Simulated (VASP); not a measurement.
# Ir (I4/mmm) in VASP: further runs

Runs on Ir. Level: PBEsol. Tasks: electric field gradients.

All numbers are computed with VASP 6.6.1; they aren't measurements. Logs are shortened: lines on timing, memory, paths and dates and some standing lists are left out, and cuts for length are marked.

### 1 The cell of the first run

It takes space group I4/mmm (No. 139, tetragonal). The conventional cell has a = 2.769 Å, b = 2.769 Å, c = 3.839 Å, α = 90.00°, β = 90.00°, γ = 90.00°. Ir (site symmetry 4/mmm) has 12 Ir at 2.74 to 2.77 Å within 3.6 Å.

### 2 Electric field gradients, PBEsol (equal xx and yy strain of +2 %)

Contents of INCAR:

```
SYSTEM = Ir
PREC = Accurate ; ENCUT = 400
EDIFF = 1E-8 ; ISMEAR = -1
SIGMA = 0.05 ; LREAL = .FALSE.
LASPH = .TRUE. ; NELM = 120
ALGO = Normal ; ISIF = 2
LWAVE = .FALSE. ; LCHARG = .FALSE.
GGA = PS ; LEFG = .TRUE.
NBANDS = 10 ; GGA_COMPAT = .FALSE.
```

Contents of KPOINTS:

```
Automatic mesh
0
G
  18 18 18
  0 0 0
```

Contents of POSCAR:

```
Ir
1.0
    0.0000000000      1.9580940000      1.9197000000
    1.9580940000      0.0000000000      1.9197000000
    1.9580940000      1.9580940000      0.0000000000
Ir
1
Direct
    0.0000000000      0.0000000000      0.0000000000
```

Potentials or basis: VASP PAW PBE potentials, release 64 (Ir).

The run is started by

```
cat potpaw_PBE.64/Ir/POTCAR > POTCAR
mpirun -np 1 vasp_std > vasp.out
```

OUTCAR:

```text
SYSTEM = Ir
   PREC = Accurate
   ENCUT = 400
   EDIFF = 1E-8
   ISMEAR = -1
   LREAL = .FALSE.
   LASPH = .TRUE.
   NELM = 120
   ISIF = 2
   GGA = PS

 ion  position               nearest neighbor table
   1  0.000  0.000  0.000-

  LATTYP: Found a body centered tetragonal cell.
 ALAT       =     2.7691630912
 C/A-ratio  =     1.3864838847

  Lattice vectors:

 A1 = (   0.0000000000,  -1.9580940000,  -1.9197000000)
 A2 = (   0.0000000000,   1.9580940000,  -1.9197000000)
 A3 = (   1.9580940000,   0.0000000000,   1.9197000000)

Analysis of symmetry for initial positions (statically):
=====================================================================
 Subroutine PRICEL returns:
 Original cell was already a primitive cell.

 Routine SETGRP: Setting up the symmetry group for a
 body centered tetragonal supercell.

 Subroutine GETGRP returns: Found 16 space group operations
 (whereof 16 operations were pure point group operations)
 out of a pool of 16 trial point group operations.

The static configuration has the point symmetry D_4h.

Analysis of symmetry for dynamics (positions and initial velocities):
=====================================================================
 Subroutine PRICEL returns:
 Original cell was already a primitive cell.

 Routine SETGRP: Setting up the symmetry group for a
 body centered tetragonal supercell.

 Subroutine GETGRP returns: Found 16 space group operations
 (whereof 16 operations were pure point group operations)
 out of a pool of 16 trial point group operations.

The dynamic configuration has the point symmetry D_4h.

 Subroutine INISYM returns: Found 16 space group operations
 (whereof 16 operations are pure point group operations),
 and found     1 'primitive' translations

----------------------------------------------------------------------------------------

                                     Primitive cell

  volume of cell :      14.7208

  direct lattice vectors                    reciprocal lattice vectors
     0.000000000  1.958094000  1.919700000    -0.255350356  0.255350356  0.260457363
     1.958094000  0.000000000  1.919700000     0.255350356 -0.255350356  0.260457363
     1.958094000  1.958094000  0.000000000     0.255350356  0.255350356 -0.260457363

  length of vectors
     2.742148829  2.742148829  2.769163091     0.445247849  0.445247849  0.445247849

  position of ions in fractional coordinates (direct lattice)
     0.000000000  0.000000000  0.000000000

  ion indices of the primitive-cell ions
   primitive index   ion index
                 1           1

----------------------------------------------------------------------------------------

 KPOINTS: Automatic mesh

Automatic generation of k-mesh.
 Grid dimensions read from file:
 generate k-points for:   18   18   18

 Generating k-lattice:

  Cartesian coordinates                     Fractional coordinates (reciprocal lattice)
    -0.014186131  0.014186131  0.014469854     0.055555556  0.000000000  0.000000000
     0.014186131 -0.014186131  0.014469854     0.000000000  0.055555556  0.000000000
     0.014186131  0.014186131 -0.014469854    -0.000000000 -0.000000000  0.055555556

  Length of vectors
     0.024735992  0.024735992  0.024735992

  Shift w.r.t. Gamma in fractional coordinates (k-lattice)
     0.000000000  0.000000000  0.000000000

 Subroutine IBZKPT returns following result:
 ===========================================

 Found    480 irreducible k-points:

 Following reciprocal coordinates:
            Coordinates               Weight
  0.000000  0.000000  0.000000      1.000000
  0.055556  0.000000  0.000000      8.000000
  0.111111  0.000000  0.000000      8.000000
  0.166667  0.000000  0.000000      8.000000
  0.222222  0.000000  0.000000      8.000000
  0.277778  0.000000  0.000000      8.000000
[... 16 lines left out ...]
 -0.277778  0.055556  0.000000      8.000000
 -0.222222  0.055556  0.000000      8.000000
 [... further k-points ...]
   k-points           NKPTS =    480   k-points in BZ     NKDIM =    480   number of bands    NBANDS=     10
   number of dos      NEDOS =    301   number of ions     NIONS =      1
   total plane-waves  NPLWV =   5832
   dimension x,y,z NGX =    18 NGY =   18 NGZ =   18
   dimension x,y,z NGXF=    36 NGYF=   36 NGZF=   36
   ions per type =               1
   NGX,Y,Z   is equivalent  to a cutoff of  10.91, 10.91, 10.81 a.u.
   NGXF,Y,Z  is equivalent  to a cutoff of  21.83, 21.83, 21.61 a.u.
 SYSTEM =  Ir
   PREC   = accura    normal or accurate (medium, high low for compatibility)
   ISTART =      0    job   : 0-new  1-cont  2-samecut
   ICHARG =      2    charge: 1-file 2-atom 10-const
   ISPIN  =      1    spin polarized calculation?
   LNONCOLLINEAR =      F non collinear calculations
   LSORBIT =      F    spin-orbit coupling
   LASPH  =      T    aspherical Exc in radial PAW
   ENCUT  =  400.0 eV  29.40 Ry    5.42 a.u.   4.47  4.47  4.52*2*pi/ulx,y,z
   NELM   =    120;   NELMIN=  2; NELMDL= -5     # of ELM steps
   EDIFF  = 0.1E-07   stopping-criterion for ELM
   LREAL  =      F    real-space projection
   EDIFFG = 0.1E-06   stopping-criterion for IOM
   NSW    =      0    number of steps for IOM
   IBRION =     -1    ionic relax: 0-MD 1-quasi-New 2-CG
   NFREE  =      0    steps in history (QN), initial steepest desc. (CG)
   ISIF   =      2    stress and relaxation
   ISYM   =      2    0-nonsym 1-usesym 2-fastsym
   POTIM  = 0.5000    time-step for ionic-motion
   TEBEG  =    0.0;   TEEND  =   0.0 temperature during run
   PSTRESS=    0.0 pullay stress
   NELECT =       9.0000    total number of electrons
   NUPDOWN=      -1.0000    fix difference up-down
   EMIN   =  10.00;   EMAX   =-10.00  energy-range for DOS
   EFERMI =   0.00;   METHOD = LEGACY
   ISMEAR =    -1;   SIGMA  =   0.05  broadening in eV -4-tet -1-fermi 0-gaus
   EFERMI_NEDOS =   21; number of points for ismear=-14 and -15
   IALGO  =     38    algorithm
   IMIX   =      4    mixing-type and parameters
     AMIX     =   0.40;   BMIX     =  1.00
     AMIX_MAG =   1.60;   BMIX_MAG =  1.00
  volume/ion in A,a.u.               =      14.72        99.34
  Fermi-wavevector in a.u.,A,eV,Ry     =   1.389458  2.625695 26.267332  1.930594
  Thomas-Fermi vector in A             =   2.513487
   LORBIT       =      0    0 simple, 1 ext, 2 COOP (PROOUT), +10 PAW based schemes
   GGA     = PS    functional components
   LHFCALC =     F    Hartree Fock is set to
   AEXX    =    0.0000 exact exchange contribution
   IVDW    =     0    specifies the selected vdW correction
   LEPSILON=     F    determine dielectric tensor
   LRPA    =     F    only Hartree local field effects (RPA)
 non-spin polarized calculation
  energy-cutoff  :      400.00
  volume of cell :       14.72
 maximum number of plane-waves:       280
 NGX is ok and might be reduce to    18

 number of electron       9.0000000 magnetization

 Free energy of the ion-electron system (eV)
  ---------------------------------------------------
  ext. energy  EPLUGINS =         0.00000000
  ---------------------------------------------------
  free energy    TOTEN  =        -9.78935208 eV

  energy without entropy =       -9.78053990  energy(sigma->0) =       -9.78494599

 E-fermi :   9.5927     XC(G=0): -13.8693

 val. band max:        9.5907964519   @ k =   0.5000   0.1667   0.1111
 cond. band min:       9.5927988678   @ k =   0.3333   0.1111   0.0556
 fundamental gap:      0.0020024159
 Fermi energy:         9.5926731081

 k-point     1 :       0.0000    0.0000    0.0000
  band No.  band energies     occupation
      1      -1.1965      2.00000
      2       5.8174      2.00000
      3       5.8174      2.00000
      4       6.0593      2.00000
      5       8.2813      2.00000
      6       8.6025      2.00000
      7      23.9642      0.00000
      8      29.0974      0.00000
      9      29.0974      0.00000
     10      29.6986      0.00000

 k-point     2 :       0.0556    0.0000    0.0000
  band No.  band energies     occupation
      1      -1.0645      2.00000
      2       5.7818      2.00000
      3       5.8742      2.00000
      4       6.0824      2.00000
      5       8.2496      2.00000
      6       8.5623      2.00000
      7      24.1884      0.00000
      8      28.5155      0.00000
      9      29.3089      0.00000
     10      29.7521      0.00000
[... 274 lines left out ...]
 k-point    24 :      -0.2222    0.0556    0.0000
  band No.  band energies     occupation
      1       0.9442      2.00000
      2       5.2553      2.00000
      3       6.3123      2.00000
      4       6.4432      2.00000
      5       8.1176      2.00000
      6       9.0296      1.99997
      7      23.5667      0.00000
      8      26.3219      0.00000
      9      31.3347      0.00000
     10      32.2645      0.00000

 [... further k-points ...]

------------------------ aborting loop because EDIFF is reached ----------------------------------------

  FORCE on cell =-STRESS in cart. coord.  units (eV):
  Direction    XX          YY          ZZ          XY          YZ          ZX
  --------------------------------------------------------------------------------------
  -------------------------------------------------------------------------------------
  Total       -1.6050465     -1.6050465     -0.9799381      0.0000000     -0.0000000     -0.0000000
  in kB     -174.6898859   -174.6898859   -106.6543996      0.0000000     -0.0000000     -0.0000000
  external PRESSURE =    -152.0113905 kB  Pullay stress =       0.0000000 kB

 VOLUME and BASIS-vectors are now :
 -----------------------------------------------------------------------------
  energy-cutoff  :      400.00
  volume of cell :       14.72
      direct lattice vectors                 reciprocal lattice vectors
     0.000000000  1.958094000  1.919700000    -0.255350356  0.255350356  0.260457363
     1.958094000  0.000000000  1.919700000     0.255350356 -0.255350356  0.260457363
     1.958094000  1.958094000  0.000000000     0.255350356  0.255350356 -0.260457363

 POSITION                                       TOTAL-FORCE (eV/Angst)
 -----------------------------------------------------------------------------------
      0.00000      0.00000      0.00000         0.000000      0.000000      0.000000
 -----------------------------------------------------------------------------------
    total drift:                               -0.000000     -0.000000     -0.000000

  FREE ENERGIE OF THE ION-ELECTRON SYSTEM (eV)
  ---------------------------------------------------
  free  energy   TOTEN  =        -9.7893520817 eV

  energy  without entropy=       -9.7805399028  energy(sigma->0) =       -9.78494599

 Electric field gradients (V/A^2)
---------------------------------------------------------------------
 ion       V_xx      V_yy      V_zz      V_xy      V_xz      V_yz
---------------------------------------------------------------------
   1       6.896     6.896   -13.793    -0.000     0.000     0.000
---------------------------------------------------------------------

 Electric field gradients after diagonalization (V/A^2)
 (convention: |V_zz| > |V_xx| > |V_yy|)
----------------------------------------------------------------------
 ion       V_xx      V_yy      V_zz     asymmetry (V_yy - V_xx)/ V_zz
----------------------------------------------------------------------
   1       6.896     6.896   -13.793       0.000
----------------------------------------------------------------------

           NMR quadrupolar parameters

 Cq : quadrupolar parameter    Cq=e*Q*V_zz/h
 eta: asymmetry parameters     (V_yy - V_xx)/ V_zz
 Q  : nuclear electric quadrupole moment in mb (millibarn)
----------------------------------------------------------------------
 ion       Cq(MHz)       eta       Q (mb)
----------------------------------------------------------------------
   1      -0.033       0.000       1.000
----------------------------------------------------------------------
```

Wall time 38 s (1 thread of Intel Xeon 8481C, shared host); peak memory 0.16 GiB.

What came out:

* Free energy: -9.7894 eV
* Pressure: -15.2 GPa
* Band gap on the k mesh: zero (an odd number of electrons rules out a gap without spin polarisation)
* Largest electric field gradient by atom: Ir -13.8 V/Å²

Electric field gradients, principal values (V/Å²):
```tsv
atom	least	middle	greatest (by size)
1 Ir	6.896	6.896	-13.793
```

Caveat: the cell differs from its parent crystal (equal xx and yy strain of +2 %); the stress differs along the axes, from -17 to -11 GPa; without QUAD_EFG the Cq values of the log hold for a quadrupole moment of 1 mb, not for the nuclei; the PAW data sets were made with another functional, which shifts forces and pressure a little; spin-orbit coupling is left out, which moves the levels of the heavy elements.

### 3 Electric field gradients, PBEsol (equal xx and yy strain of -1 %)

Contents of INCAR:

```
SYSTEM = Ir
PREC = Accurate
ENCUT = 400
EDIFF = 1E-8
ISMEAR = -1
SIGMA = 0.05
LREAL = .FALSE.
LASPH = .TRUE.
NELM = 120
ALGO = Normal
ISIF = 2
LWAVE = .FALSE.
LCHARG = .FALSE.
GGA = PS
LEFG = .TRUE.
NBANDS = 10
GGA_COMPAT = .FALSE.
```

KPOINTS is that of step 2.

Contents of POSCAR:

```
Ir
1.0
    0.0000000000      1.9005030000      1.9197000000
    1.9005030000      0.0000000000      1.9197000000
    1.9005030000      1.9005030000      0.0000000000
Ir
1
Direct
    0.0000000000      0.0000000000      0.0000000000
```

Potentials or basis: VASP PAW PBE potentials, release 64 (Ir).

The run is started by

```
cat potpaw_PBE.64/Ir/POTCAR > POTCAR
mpirun -np 1 vasp_std > vasp.out
```

OUTCAR:

```text
SYSTEM = Ir
   PREC = Accurate
   ENCUT = 400
   EDIFF = 1E-8
   ISMEAR = -1
   LREAL = .FALSE.
   LASPH = .TRUE.
   NELM = 120
   ISIF = 2
   GGA = PS

 ion  position               nearest neighbor table
   1  0.000  0.000  0.000-

  LATTYP: Found a body centered tetragonal cell.
 ALAT       =     2.6877171179
 C/A-ratio  =     1.4284985479

  Lattice vectors:

 A1 = (  -1.9005030000,   0.0000000000,   1.9197000000)
 A2 = (   1.9005030000,   0.0000000000,   1.9197000000)
 A3 = (   0.0000000000,   1.9005030000,  -1.9197000000)

Analysis of symmetry for initial positions (statically):
[... 516 lines left out ...]

  FREE ENERGIE OF THE ION-ELECTRON SYSTEM (eV)
  ---------------------------------------------------
  free  energy   TOTEN  =        -9.8196178096 eV

  energy  without entropy=       -9.8116879088  energy(sigma->0) =       -9.81565286

 Electric field gradients (V/A^2)
---------------------------------------------------------------------
 ion       V_xx      V_yy      V_zz      V_xy      V_xz      V_yz
---------------------------------------------------------------------
   1      -4.107    -4.107     8.215     0.000     0.000     0.000
---------------------------------------------------------------------

 Electric field gradients after diagonalization (V/A^2)
 (convention: |V_zz| > |V_xx| > |V_yy|)
----------------------------------------------------------------------
 ion       V_xx      V_yy      V_zz     asymmetry (V_yy - V_xx)/ V_zz
----------------------------------------------------------------------
   1      -4.108    -4.107     8.215       0.000
----------------------------------------------------------------------

           NMR quadrupolar parameters

 Cq : quadrupolar parameter    Cq=e*Q*V_zz/h
 eta: asymmetry parameters     (V_yy - V_xx)/ V_zz
 Q  : nuclear electric quadrupole moment in mb (millibarn)
----------------------------------------------------------------------
 ion       Cq(MHz)       eta       Q (mb)
----------------------------------------------------------------------
   1       0.020       0.000       1.000
----------------------------------------------------------------------
```

stdout:

```text
POSCAR found type information on POSCAR Ir
 POSCAR found :  1 types and       1 ions
 scaLAPACK will be used
 -----------------------------------------------------------------------------
|                                                                             |
|                                                                             |
|     You enforced a specific xc type in the INCAR file but a different       |
|     I HOPE YOU KNOW WHAT YOU ARE DOING!                                     |
|                                                                             |
 -----------------------------------------------------------------------------

 LDA part: xc-table for (Slater+PW92), standard interpolation
 POSCAR, INCAR and KPOINTS ok, starting setup
 FFT: planning ... GRIDC
 FFT: planning ... GRID_SOFT
 FFT: planning ... GRID
 WAVECAR not read
 entering main loop
ion   1
```

Wall time 30 s (1 thread of Intel Xeon 8481C, shared host); peak memory 0.16 GiB.

What came out:

```
Free energy                             : -9.8196 eV
Pressure                                : 6.4 GPa
Band gap on the k mesh                  : zero (an odd number of electrons rules out a gap without spin polarisation)
Largest electric field gradient by atom : Ir +8.2 V/Å²
```

Electric field gradients, principal values (V/Å²):
```
atom   least  middle  greatest (by size)
1 Ir  -4.107  -4.108               8.215
```

Caveat: the cell differs from its parent crystal (equal xx and yy strain of -1 %); the cell stands under pressure; without QUAD_EFG the Cq values of the log hold for a quadrupole moment of 1 mb, not for the nuclei; the PAW data sets were made with another functional, which shifts forces and pressure a little; spin-orbit coupling is left out, which moves the levels of the heavy elements.

(Part 1 of 2 ends here.)
